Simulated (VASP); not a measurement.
## Ir: single point with r2SCAN

Crystal: Ir.

```xyz
1
Lattice="0.0000 1.9222 1.9222 1.9222 0.0000 1.9222 1.9222 1.9222 0.0000" Properties=species:S:1:pos:R:3 pbc="T T T"
Ir    0.0000    0.0000    0.0000
```

```
Program                : VASP 6.6.1
Task                   : single point
Functional             : r2SCAN
Potentials or basis    : VASP PAW PBE potentials, release 64 (Ir)
Cutoff                 : 550 eV
k mesh                 : 10 × 10 × 10
Occupations            : methfessel-paxton, width 0.1 eV
Spin                   : no spin polarisation
Dipole correction      : no
Further INCAR settings : ALGO = Normal; EDIFF = 1e-06; NBANDS = 10
```

```yaml
Pressure: 2.5 GPa
Band_gap_on_the_k_mesh: zero (an odd number of electrons rules out a gap without spin polarisation)
```

Levels at points of the mesh, in eV from the Fermi level:
```csv
k point,band 1,band 2,band 3,band 4,band 5,band 6,band 7,band 8
"(0.00, 0.00, 0.00)",-11.57,-4.06,-4.06,-4.06,-1.38,-1.38,15.01,20.86
"(0.50, 0.00, 0.00)",-8.46,-4.22,-4.22,-0.78,0.84,0.84,7.53,14.65
"(0.50, 0.50, 0.00)",-8.25,-7.67,0.74,1.47,1.47,1.69,10.93,12.22
```

Run time: 23 s on 1 thread of Intel Xeon 8481C (shared host), peak memory 0.15 GiB.

Caveat: the PAW data sets were made with another functional, which shifts forces and pressure a little; spin-orbit coupling is left out, which moves the levels of the heavy elements.
